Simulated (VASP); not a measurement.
Write the native input for VASP 6.6.1 that does the following.

| Property | Result |
| --- | --- |
| Task | single point |
| Functional | PBEsol |
| Dispersion | D4 |
| Potentials or basis | VASP PAW PBE potentials, release 64 (Se, In_d) |
| Cutoff | 400 eV |
| k mesh | 12 × 12 × 1 |
| Occupations | gaussian, width 0.04 eV |
| Spin | no spin polarisation |
| Dipole correction | yes |
| Further INCAR settings | ALGO = Normal; EDIFF = 1e-06; NBANDS = 27; NELMDL = -8 |

The structure of InSe lies in POSCAR:

```
InSe
1.0
    3.9664110502      0.0000000000      0.0000000000
   -1.9832055251      3.4350127313      0.0000000000
    0.0000000000      0.0000000000     30.3100000000
Se In
2 2
Direct
    0.6666666667      0.3333333333      0.2514267656
    0.6666666667      0.3333333333      0.4277822946
    0.3333333333      0.6666666667      0.2941081514
    0.3333333333      0.6666666667      0.3851564147
```

The input as run:

INCAR

```
SYSTEM = InSe
  ALGO = Normal
  DIPOL = 0.5 0.5 0.340
  EDIFF = 1E-6
  ENCUT = 400
  GGA = PS
  GGA_COMPAT = .FALSE.
  IDIPOL = 3
  ISIF = 2
  ISMEAR = 0
  IVDW = 13
  LASPH = .TRUE.
  LCHARG = .FALSE.
  LDIPOL = .TRUE.
  LREAL = .FALSE.
  LWAVE = .FALSE.
  NBANDS = 27
  NELM = 120
  NELMDL = -8
  PREC = Accurate
  SIGMA = 0.04
```

KPOINTS

```
k-points
0
G
  12 12 1
  0 0 0
```

Potentials or basis: VASP PAW PBE potentials, release 64 (Se, In_d).

Launch:

```sh
$ cat potpaw_PBE.64/Se/POTCAR potpaw_PBE.64/In_d/POTCAR > POTCAR
$ mpirun -np 1 vasp_std > vasp.out
```

Results of the run:

```json
{"Largest force": "0.033 eV/Å", "Band gap on the k mesh": "1.76 eV (least direct gap 1.84 eV)", "Dispersion energy per atom": "-0.136 eV"}
```

Caveat: the PAW data sets were made with another functional, which shifts forces and pressure a little; spin-orbit coupling is left out, which moves the levels of the heavy elements.

Wall time 6 min on 1 thread of Intel Xeon 8481C, with other jobs on the host, peak memory 0.46 GiB.
